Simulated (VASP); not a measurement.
Write the native input for VASP 6.6.1 that does the following.

```yaml
Task: electric field gradients
Functional: LDA
Potentials_or_basis: VASP PAW LDA potentials, release 64 (Ta_pv)
Cutoff: 520 eV
k_mesh: 9 × 9 × 9
Occupations: fermi-dirac, width 0.03 eV
Spin: no spin polarisation
Dipole_correction: no
Further_INCAR_settings: ALGO = Normal; EDIFF = 1e-08; NBANDS = 18
```

The structure of Ta lies in POSCAR:

```
Ta
1.0
    0.0000000000      3.0532997162      3.0532997162
    3.0532997162      0.0000000000      3.0532997162
    3.0532997162      3.0532997162      0.0000000000
Ta
2
Direct
    0.0000000000      0.0000000000      0.0000000000
    0.2500000000      0.2500000000      0.2500000000
```

The input as run:

INCAR

```
PREC     = Accurate       # precision mode
ENCUT    = 520            # plane-wave cutoff, eV
EDIFF    = 1E-8           # SCF threshold, eV
ISMEAR   = -1             # smearing method
SIGMA    = 0.03           # smearing width, eV
LREAL    = False          # projectors in reciprocal space
LASPH    = True           # aspherical terms in the spheres
NELM     = 80             # most SCF steps
ALGO     = Normal         # electronic algorithm
ISIF     = 2              # what is computed and relaxed
LWAVE    = False          # write WAVECAR
LCHARG   = False          # write CHGCAR
GGA      = CA             # functional
LEFG     = True         
NBANDS   = 18             # bands
```

KPOINTS

```
Automatic mesh
0
Gamma
  9 9 9
```

Potentials or basis: VASP PAW LDA potentials, release 64 (Ta_pv).

The run is started by

```console
$ cat potpaw_LDA.64/Ta_pv/POTCAR > POTCAR
$ mpirun -np 1 vasp_std > vasp.out
```

Results of the run:

* Pressure: -5.7 GPa
* Band gap on the k mesh: zero (band 11 reaches 2.19 eV, above the bottom of band 12 at 1.55 eV)

Caveat: without QUAD_EFG the Cq values of the log hold for a quadrupole moment of 1 mb, not for the nuclei; spin-orbit coupling is left out, which moves the levels of the heavy elements.

It took 32 s on 1 thread of Intel Xeon 8259CL (shared host), peak memory 0.16 GiB.
